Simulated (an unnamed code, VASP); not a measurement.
InSe2: VASP beside the unnamed code

```
CELL_PARAMETERS angstrom
3.83279 0.00000 0.00000
0.00000 3.83279 0.00000
0.00000 0.00000 9.34051
ATOMIC_POSITIONS crystal
In 0.00000 0.50000 0.70511
In 0.50000 0.00000 0.29489
Se 0.97391 0.50000 0.34558
Se 0.50000 0.00000 0.63301
Se 0.00000 0.00000 0.00000
Se 0.50000 0.50000 0.00000
```

Alike in both runs: task single point; functional PBEsol; k mesh 12 × 12 × 6; occupations gaussian, width 0.15 eV; no spin polarisation.

```csv
,VASP,unnamed code
version,VASP 6.6.1,unnamed code
potentials or method,"VASP PAW PBE potentials, release 64 (In_d, Se), cutoff 520 eV","scalar-relativistic, plane waves, PAW"
valence electrons in the cell,50,90
```

```tsv
	VASP	unnamed code	unnamed code less VASP
gap on the k mesh at the Fermi level (eV)	none	none	-
pressure (GPa)	0.4	0.3	-0.09
traceless stress, the component that is largest in VASP (GPa)	0.13	0.18	+0.053
rms of the force components (eV/Å)	0.211	0.210	-0.0013
```

VASP's potentials were made for PBE, not for PBEsol. Atom by atom the forces differ by 0.002 eV/Å (rms over components). A gap of «none» marks a metal or a gap that the smearing closes. VASP's potentials hold 50 valence electrons a cell and the unnamed code's 90, so a difference there can come from the potentials and not from the codes.

Run times:

- unnamed code: 46 s of wall time on 2 threads of an Intel Xeon 6975P-C (Granite Rapids), started by `dft run input.yaml --threads 2 --pin off --max-ram 5120MiB --backend cpu --events-out ev --progress --plain --runs-dir out`.

Each time is that of a single run on a shared host, so it is rough. A time includes anything else that the run computed. The unnamed code was a development build. These times show the scale of the cost.
